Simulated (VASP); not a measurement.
# TaAs (I4_1md) in VASP: further runs

TaAs is run at these levels: r2SCAN, LDA; tasks: single point, relaxation of cell and atoms.

All numbers are computed with VASP 6.6.1; they aren't measurements. Logs are shortened: lines on timing, memory, paths and dates and some standing lists are left out, and cuts for length are marked.

### 1 The cell of the first run

The structure is tetragonal, space group I4_1md (No. 109). The conventional cell has a = 3.508 Å, b = 3.508 Å, c = 11.956 Å, α = 90.00°, β = 90.00°, γ = 90.00°. Within 3.6 Å of Ta (site symmetry 2mm) lie 6 As at 2.66 to 2.67 Å and 8 Ta at 3.47 to 3.51 Å. As (site symmetry 2mm) has 6 Ta at 2.66 to 2.67 Å and 8 As at 3.47 to 3.51 Å within 3.6 Å.

### 2 Single point, r2SCAN (18.39 Å³/atom)

POSCAR

```
TaAs
1.0
   -1.7539896010      1.7539896010      5.9779540151
    1.7539896010     -1.7539896010      5.9779540151
    1.7539896010      1.7539896010     -5.9779540151
Ta As
2 2
Direct
    0.5000125150      1.0000125150      0.5000000000
    0.7500125150      0.7500125150      0.0000000000
    0.0825869050      0.5825869050      0.5000000000
    0.3325869050      0.3325869050      0.0000000000
```

INCAR.step1

```
PREC = Accurate ; ENCUT = 560
ISMEAR = -1 ; SIGMA = 0.02
LREAL = F ; LASPH = T
NELM = 120 ; NBANDS = 36
GGA = PE ; ALGO = Normal
EDIFF = 1E-5 ; LWAVE = T
LCHARG = F ; GGA_COMPAT = F
```

INCAR.step2

```
PREC = Accurate ; ENCUT = 560
EDIFF = 1E-6 ; ISMEAR = -1
SIGMA = 0.02 ; LREAL = F
LASPH = T ; NELM = 120
ALGO = Normal ; ISIF = 2
LWAVE = F ; LCHARG = T
METAGGA = R2SCAN ; LMIXTAU = T
LELF = T ; LVHAR = T
NBANDS = 36 ; ISTART = 1
GGA_COMPAT = F
```

KPOINTS

```
regular mesh
0
Gamma
  8 8 8
```

Potentials or basis: VASP PAW PBE potentials, release 64 (Ta_sv_GW, As_d).

Command:

```bash
cat potpaw_PBE.64/Ta_sv_GW/POTCAR potpaw_PBE.64/As_d/POTCAR > POTCAR
cp INCAR.step1 INCAR
mpirun -np 1 vasp_std > vasp.out
cp INCAR.step2 INCAR
mpirun -np 1 vasp_std > vasp.out
```

OUTCAR:

```text
PREC = Accurate
   ENCUT = 560
   EDIFF = 1E-6
   ISMEAR = -1
   LREAL = F
   LASPH = T
   NELM = 120
   ISIF = 2
   METAGGA = R2SCAN
   ISTART = 1

 ion  position               nearest neighbor table
   1  0.500  0.000  0.500-   4 2.66   4 2.66   3 2.67   3 2.67   3 2.67   3 2.67
   2  0.750  0.750  0.000-   3 2.66   3 2.66   4 2.67   4 2.67   4 2.67   4 2.67
   3  0.083  0.583  0.500-   2 2.66   2 2.66   1 2.67   1 2.67   1 2.67   1 2.67
   4  0.333  0.333  0.000-   1 2.66   1 2.66   2 2.67   2 2.67   2 2.67   2 2.67

  LATTYP: Found a body centered tetragonal cell.
 ALAT       =     3.5079792020
 C/A-ratio  =     3.4082037953

  Lattice vectors:

 A1 = (  -1.7539896010,   1.7539896010,   5.9779540151)
 A2 = (   1.7539896010,  -1.7539896010,   5.9779540151)
 A3 = (   1.7539896010,   1.7539896010,  -5.9779540151)

Analysis of symmetry for initial positions (statically):
=====================================================================
 Subroutine PRICEL returns:
 Original cell was already a primitive cell.

 Routine SETGRP: Setting up the symmetry group for a
 body centered tetragonal supercell.

 Subroutine GETGRP returns: Found  8 space group operations
 (whereof  4 operations were pure point group operations)
 out of a pool of 16 trial point group operations.

The static configuration has the point symmetry C_2v.
 The point group associated with its full space group is C_4v.

Analysis of symmetry for dynamics (positions and initial velocities):
=====================================================================
 Subroutine PRICEL returns:
 Original cell was already a primitive cell.

 Routine SETGRP: Setting up the symmetry group for a
 body centered tetragonal supercell.

 Subroutine GETGRP returns: Found  8 space group operations
 (whereof  4 operations were pure point group operations)
 out of a pool of 16 trial point group operations.

The dynamic configuration has the point symmetry C_2v.
 The point group associated with its full space group is C_4v.

 Subroutine INISYM returns: Found  8 space group operations
 (whereof  4 operations are pure point group operations),
 and found     1 'primitive' translations

----------------------------------------------------------------------------------------

                                     Primitive cell

  volume of cell :      73.5642

  direct lattice vectors                    reciprocal lattice vectors
    -1.753989601  1.753989601  5.977954015     0.000000000  0.285064404  0.083640657
     1.753989601 -1.753989601  5.977954015     0.285064404  0.000000000  0.083640657
     1.753989601  1.753989601 -5.977954015     0.285064404  0.285064404  0.000000000

  length of vectors
     6.472162950  6.472162950  6.472162950     0.297081595  0.297081595  0.403141946

  position of ions in fractional coordinates (direct lattice)
     0.500012515  0.000012515  0.500000000
     0.750012515  0.750012515  0.000000000
     0.082586905  0.582586905  0.500000000
     0.332586905  0.332586905  0.000000000

  ion indices of the primitive-cell ions
   primitive index   ion index
                 1           1
                 2           2
                 3           3
                 4           4

----------------------------------------------------------------------------------------

 KPOINTS: regular mesh

Automatic generation of k-mesh.
 Grid dimensions read from file:
 generate k-points for:    8    8    8

 Generating k-lattice:

  Cartesian coordinates                     Fractional coordinates (reciprocal lattice)
     0.000000000  0.035633050  0.010455082     0.125000000  0.000000000  0.000000000
     0.035633050  0.000000000  0.010455082     0.000000000  0.125000000  0.000000000
     0.035633050  0.035633050  0.000000000     0.000000000  0.000000000  0.125000000

  Length of vectors
     0.037135199  0.037135199  0.050392743

  Shift w.r.t. Gamma in fractional coordinates (k-lattice)
     0.000000000  0.000000000  0.000000000

 Subroutine IBZKPT returns following result:
 ===========================================

 Found     59 irreducible k-points:

 Following reciprocal coordinates:
            Coordinates               Weight
  0.000000  0.000000  0.000000      1.000000
  0.125000 -0.000000  0.000000      8.000000
  0.250000 -0.000000  0.000000      8.000000
  0.375000  0.000000 -0.000000      8.000000
  0.500000 -0.000000  0.000000      4.000000
  0.125000  0.125000  0.000000      8.000000
[... 16 lines left out ...]
  0.250000  0.125000  0.125000     16.000000
  0.375000  0.125000  0.125000      8.000000
 [... further k-points ...]
   k-points           NKPTS =     59   k-points in BZ     NKDIM =     59   number of bands    NBANDS=     36
   number of dos      NEDOS =    301   number of ions     NIONS =      4
   total plane-waves  NPLWV = 125000
   dimension x,y,z NGX =    50 NGY =   50 NGZ =   50
   dimension x,y,z NGXF=   100 NGYF=  100 NGZF=  100
   ions per type =               2   2
[... 24 lines left out ...]
   NUPDOWN=      -1.0000    fix difference up-down
   EMIN   =  10.00;   EMAX   =-10.00  energy-range for DOS
   EFERMI =   0.00;   METHOD = LEGACY
   ISMEAR =    -1;   SIGMA  =   0.02  broadening in eV -4-tet -1-fermi 0-gaus
   EFERMI_NEDOS =   21; number of points for ismear=-14 and -15
   IALGO  =     38    algorithm
   IMIX   =      4    mixing-type and parameters
     AMIX     =   0.40;   BMIX     =  1.00
     AMIX_MAG =   1.60;   BMIX_MAG =  1.00
  volume/ion in A,a.u.               =      18.39       124.11
  Fermi-wavevector in a.u.,A,eV,Ry     =   1.494796  2.824755 30.401070  2.234416
  Thomas-Fermi vector in A             =   2.607023
   LORBIT       =      0    0 simple, 1 ext, 2 COOP (PROOUT), +10 PAW based schemes
   METAGGA = R2SCAN    functional components
   LHFCALC =     F    Hartree Fock is set to
   AEXX    =    0.0000 exact exchange contribution
   IVDW    =     0    specifies the selected vdW correction
   LEPSILON=     F    determine dielectric tensor
   LRPA    =     F    only Hartree local field effects (RPA)
 non-spin polarized calculation
  energy-cutoff  :      560.00
  volume of cell :       73.56
 maximum number of plane-waves:      2243
 NGX is ok and might be reduce to    50

 number of electron      56.0000009 magnetization

 Free energy of the ion-electron system (eV)
  ---------------------------------------------------
  ext. energy  EPLUGINS =         0.00000000
  ---------------------------------------------------
  free energy    TOTEN  =      -134.03073817 eV

  energy without entropy =     -134.02911897  energy(sigma->0) =     -134.02992857

 E-fermi :   7.9172     XC(G=0): -13.2752

 val. band max:        7.9159673109   @ k =  -0.3750   0.3750   0.3750
 cond. band min:       7.9219733387   @ k =  -0.2500   0.2500   0.2500
 fundamental gap:      0.0060060277
 Fermi energy:         7.9172453821

 k-point     1 :       0.0000    0.0000    0.0000
  band No.  band energies     occupation
      1     -62.7761      2.00000
      2     -62.7678      2.00000
      3     -28.7789      2.00000
      4     -28.7789      2.00000
      5     -28.7184      2.00000
      6     -28.7108      2.00000
[... 28 lines left out ...]
     35      11.8553      0.00000
     36      11.8794      0.00000

 k-point     2 :       0.1250   -0.0000    0.0000
  band No.  band energies     occupation
      1     -62.7753      2.00000
      2     -62.7675      2.00000
      3     -28.7883      2.00000
      4     -28.7867      2.00000
      5     -28.7106      2.00000
      6     -28.7057      2.00000
[... 28 lines left out ...]
     35      11.7055      0.00000
     36      12.4955      0.00000

 k-point     3 :       0.2500   -0.0000    0.0000
  band No.  band energies     occupation
      1     -62.7734      2.00000
      2     -62.7669      2.00000
      3     -28.8078      2.00000
      4     -28.7961      2.00000
      5     -28.7287      2.00000
      6     -28.7146      2.00000
[... 28 lines left out ...]
     35      12.2155      0.00000
     36      13.8302      0.00000
[... 742 lines left out ...]
 k-point    23 :       0.2500    0.1250    0.1250
  band No.  band energies     occupation
      1     -62.7690      2.00000
      2     -62.7653      2.00000
      3     -28.8396      2.00000
      4     -28.8012      2.00000
      5     -28.7624      2.00000
      6     -28.7426      2.00000
[... 28 lines left out ...]
     35      12.3595      0.00000
     36      13.3249      0.00000

 k-point    24 :       0.3750    0.1250    0.1250
  band No.  band energies     occupation
      1     -62.7681      2.00000
      2     -62.7652      2.00000
      3     -28.8444      2.00000
      4     -28.8038      2.00000
      5     -28.7713      2.00000
      6     -28.7393      2.00000
[... 28 lines left out ...]
     35      12.3768      0.00000
     36      12.9345      0.00000

 [... further k-points ...]

------------------------ aborting loop because EDIFF is reached ----------------------------------------

  FORCE on cell =-STRESS in cart. coord.  units (eV):
  Direction    XX          YY          ZZ          XY          YZ          ZX
  --------------------------------------------------------------------------------------
  -------------------------------------------------------------------------------------
  Total       -4.8912062     -4.8912062     -4.1685171      0.0000000      0.0000000      0.0000000
  in kB     -106.5270665   -106.5270665    -90.7873997      0.0000000      0.0000000      0.0000000
  external PRESSURE =    -101.2805109 kB  Pullay stress =       0.0000000 kB

 VOLUME and BASIS-vectors are now :
 -----------------------------------------------------------------------------
  energy-cutoff  :      560.00
  volume of cell :       73.56
      direct lattice vectors                 reciprocal lattice vectors
    -1.753989601  1.753989601  5.977954015     0.000000000  0.285064404  0.083640657
     1.753989601 -1.753989601  5.977954015     0.285064404  0.000000000  0.083640657
     1.753989601  1.753989601 -5.977954015     0.285064404  0.285064404  0.000000000

 POSITION                                       TOTAL-FORCE (eV/Angst)
 -----------------------------------------------------------------------------------
      0.00000      1.75399      0.00015         0.000000      0.000000     -0.030500
      0.00000      0.00000      8.96708         0.000000      0.000000     -0.030500
      1.75399      0.00000      0.98740         0.000000      0.000000      0.030500
      0.00000      0.00000      3.97638        -0.000000     -0.000000      0.030500
 -----------------------------------------------------------------------------------
    total drift:                                0.000000      0.000000     -0.000372

  FREE ENERGIE OF THE ION-ELECTRON SYSTEM (eV)
  ---------------------------------------------------
  free  energy   TOTEN  =      -134.0307381722 eV

  energy  without entropy=     -134.0291189665  energy(sigma->0) =     -134.02992857
```

Wall time 18 min (1 thread of Intel Xeon 6975P-C (Granite Rapids), shared host); peak memory 0.49 GiB.

Results:

```
Free energy            : -134.0307 eV
Pressure               : -10.1 GPa
Largest force          : 0.030 eV/Å
Band gap on the k mesh : zero (bands 28 and 29 overlap by 0.05 eV)
```

Forces in eV/Å, atoms in the order of the input:
```
Ta   0.000  0.000 -0.030
Ta   0.000  0.000 -0.030
As   0.000  0.000  0.030
As   0.000  0.000  0.030
```

Levels at points of the mesh, in eV from the Fermi level:
```
           k point  band 24  band 25  band 26  band 27  band 28  band 29  band 30  band 31  band 32  band 33
(0.00, 0.00, 0.00)    -2.61    -2.31    -1.94    -1.79    -1.79     0.85     1.48     2.27     2.91     2.91
(0.50, 0.00, 0.00)    -3.51    -2.54    -2.46    -1.57    -0.38     0.12     1.32     2.18     2.37     2.94
(0.50, 0.50, 0.00)    -5.16    -3.37    -3.37    -1.25    -1.25     2.71     2.71     2.93     2.93     3.62
(0.50, 0.50, 0.50)    -2.97    -2.71    -2.71    -1.19    -1.19     1.15     1.15     2.19     2.19     2.92
```

Caveat: the cell stands under tension; the PAW data sets were made with another functional, which shifts forces and pressure a little; spin-orbit coupling is left out, which moves the levels of the heavy elements.

### 3 Relaxation of cell and atoms, LDA

This run uses another cell than the first one, of 17.60 Å³/atom.

INCAR

```
PREC     = Accurate       # precision mode
ENCUT    = 600            # plane-wave cutoff, eV
EDIFF    = 1E-7           # SCF threshold, eV
ISMEAR   = -1             # smearing method
SIGMA    = 0.02           # smearing width, eV
LREAL    = False          # projectors in reciprocal space
LASPH    = True           # aspherical terms in the spheres
NELM     = 80             # most SCF steps
ALGO     = Normal         # electronic algorithm
ISIF     = 3              # what is computed and relaxed
LWAVE    = False          # write WAVECAR
LCHARG   = False          # write CHGCAR
IBRION   = 2              # ionic algorithm
NSW      = 80             # ionic steps
EDIFFG   = -0.005         # ionic threshold
```

KPOINTS

```
Automatic mesh
0
Gamma
  10 10 10
```

POSCAR

```
TaAs
1.0
   -1.7308657343      1.7308657343      5.8732723552
    1.7308657343     -1.7308657343      5.8732723552
    1.7308657343      1.7308657343     -5.8732723552
Ta As
2 2
Direct
    0.5001644894      1.0001644894      0.5000000000
    0.7501644894      0.7501644894      0.0000000000
    0.0824349306      0.5824349306      0.5000000000
    0.3324349306      0.3324349306      0.0000000000
```

Potentials or basis: VASP PAW LDA potentials, release 64 (Ta_pv, As).

Command:

```bash
cat potpaw_LDA.64/Ta_pv/POTCAR potpaw_LDA.64/As/POTCAR > POTCAR
mpirun -np 1 vasp_std > vasp.out
```

Run time: 29 min. Hardware: 1 thread of Intel Xeon 6975P-C (Granite Rapids), shared host; peak memory 0.42 GiB.

The run converged. Its results:

```yaml
Free_energy: -38.9506 eV
Relaxed_volume: 16.78 Å³/atom
Relaxed_cell: a = 6.254 Å, b = 6.254 Å, c = 6.254 Å, α = 148.35°, β = 148.35°, γ = 45.37°
Space_group_after_relaxing_to_0.1_Å: I4_1md (No. 109)
Energy_gained_by_relaxing: 22.5 meV/atom
Ionic_steps: 10
Pressure_after_relaxing: 0.0 GPa
Band_gap_on_the_k_mesh: 0.01 eV (least direct gap 0.03 eV)
```

Forces in eV/Å, atoms in the order of the input:
```
Ta   0.000  0.000 -0.002
Ta   0.000  0.000 -0.002
As   0.000  0.000  0.002
As   0.000  0.000  0.002
```

The path:
| step | energy change (eV) | largest force (eV/Å) | pressure (GPa) | volume (Å³) |
| --- | --- | --- | --- | --- |
| 1 | 0.0000 | 0.0065 | -8.54 | 70.38 |
| 2 | 0.3003 | 0.0338 | 22.82 | 61.25 |
| 3 | -0.0895 | 0.0083 | -0.31 | 67.27 |
| 4 | -0.0896 | 0.0087 | -0.05 | 67.18 |
| 5 | -0.0896 | 0.0090 | 0.14 | 67.12 |
| 6 | -0.0899 | 0.0215 | -0.29 | 67.24 |
| 7 | -0.0899 | 0.0200 | -0.24 | 67.23 |
| 8 | -0.0900 | 0.0142 | 0.11 | 67.09 |
| 9 | -0.0900 | 0.0156 | 0.03 | 67.12 |
| 10 | -0.0901 | 0.0021 | 0.00 | 67.13 |

Final structure:
```yaml
crystal:
  lattice:
    - [-1.70549, 1.70549, 5.76976]
    - [1.70549, -1.70549, 5.76976]
    - [1.70549, 1.70549, -5.76976]
  atoms:
    - { symbol: Ta, position: [0.50031, 0.00031, 0.50000] }
    - { symbol: Ta, position: [0.75031, 0.75031, 0.00000] }
    - { symbol: As, position: [0.08229, 0.58229, 0.50000] }
    - { symbol: As, position: [0.33229, 0.33229, 0.00000] }
```

Levels at points of the mesh, in eV from the valence-band top:
| k point | band 13 | band 14 | band 15 | band 16 | band 17 | band 18 | band 19 | band 20 |
| --- | --- | --- | --- | --- | --- | --- | --- | --- |
| (0.00, 0.00, 0.00) | -2.40 | -1.98 | -1.61 | -1.61 | 0.93 | 1.64 | 2.50 | 3.25 |
| (0.50, 0.00, 0.00) | -2.49 | -2.25 | -1.59 | -0.19 | 0.14 | 1.46 | 2.39 | 2.56 |
| (0.50, 0.50, 0.00) | -3.17 | -3.17 | -1.06 | -1.06 | 2.92 | 2.92 | 3.22 | 3.22 |
| (0.50, 0.50, 0.50) | -2.89 | -2.89 | -0.83 | -0.83 | 1.27 | 1.27 | 2.42 | 2.42 |

Caveat: spin-orbit coupling is left out, which moves the levels of the heavy elements. A k mesh can miss the band edges.

### 4 Single point, LDA

This run uses another cell than the first one, of 17.35 Å³/atom.

INCAR

```
SYSTEM = TaAs
  PREC = Accurate
  ENCUT = 510
  EDIFF = 1E-6
  ISMEAR = -1
  SIGMA = 0.02
  LREAL = .FALSE.
  LASPH = .TRUE.
  NELM = 120
  ALGO = Normal
  ISIF = 2
  LWAVE = .FALSE.
  LCHARG = .FALSE.
  NBANDS = 36
  GGA_COMPAT = .FALSE.
```

KPOINTS

```
regular mesh
0
G
  10 10 10
  0 0 0
```

POSCAR

```
TaAs
1.0
   -1.7202506309      1.7202506309      5.8629647290
    1.7202506309     -1.7202506309      5.8629647290
    1.7202506309      1.7202506309     -5.8629647290
Ta As
2 2
Direct
    0.5000125150      1.0000125150      0.5000000000
    0.7500125150      0.7500125150      0.0000000000
    0.0825869050      0.5825869050      0.5000000000
    0.3325869050      0.3325869050      0.0000000000
```

Potentials or basis: VASP PAW LDA potentials, release 64 (Ta_sv_GW, As_d).

Command:

```bash
cat potpaw_LDA.64/Ta_sv_GW/POTCAR potpaw_LDA.64/As_d/POTCAR > POTCAR
mpirun -np 1 vasp_std > vasp.out
```

Run time: 5.5 min. Hardware: 1 thread of Intel Xeon 6975P-C (Granite Rapids), shared host; peak memory 0.4 GiB.

Results (log left out):

| Quantity | Value |
| --- | --- |
| Free energy | -43.8939 eV |
| Pressure | -6.8 GPa |
| Largest force | 0.012 eV/Å |
| Band gap on the k mesh | 0.04 eV |

Forces in eV/Å, atoms in the order of the input:
```
Ta   0.000  0.000  0.012
Ta   0.000  0.000  0.012
As   0.000  0.000 -0.012
As   0.000  0.000 -0.012
```

Levels at points of the mesh, in eV from the valence-band top:
```
           k point  band 26  band 27  band 28  band 29  band 30  band 31
(0.00, 0.00, 0.00)    -1.90    -1.57    -1.57     0.95     1.60     2.37
(0.50, 0.00, 0.00)    -2.22    -1.53    -0.22     0.17     1.41     2.28
(0.50, 0.50, 0.00)    -3.12    -1.00    -1.00     2.83     2.83     3.10
(0.50, 0.50, 0.50)    -2.73    -0.82    -0.82     1.26     1.26     2.31
```

Caveat: the cell stands under tension; spin-orbit coupling is left out, which moves the levels of the heavy elements. A k mesh can miss the band edges.

### 5 The runs side by side

```csv
task,level,potentials or basis,cell,k mesh,cutoff (eV),gap on the mesh (eV),pressure (GPa),largest force (eV/Å)
single point,r2SCAN,"VASP PAW PBE potentials, release 64 (Ta_sv_GW, As_d)","a = 6.472 Å, angles 148.6, 148.6, 45.1°, 4 atoms, atomic positions A",8 × 8 × 8,560,none,-10.1,0.03
relaxation of cell and atoms,LDA,"VASP PAW LDA potentials, release 64 (Ta_pv, As)","relaxed from a = 6.363 Å, angles 148.4, 148.4, 45.2°, 4 atoms, atomic positions B",10 × 10 × 10,600,0.01,0.0,-
single point,LDA,"VASP PAW LDA potentials, release 64 (Ta_sv_GW, As_d)","a = 6.348 Å, angles 148.6, 148.6, 45.1°, 4 atoms, atomic positions A",10 × 10 × 10,510,0.04,-6.8,0.01
```

Alike in all rows: no spin polarisation; smearing fermi-dirac 0.02 eV.

Caveats: spin-orbit coupling is left out, which moves the levels of the heavy elements; the cell stands under tension (at least some runs); the PAW data sets were made with another functional, which shifts forces and pressure a little (at least some runs).

Total energies depend on the potentials used, so only differences within one code and one set of settings carry meaning.
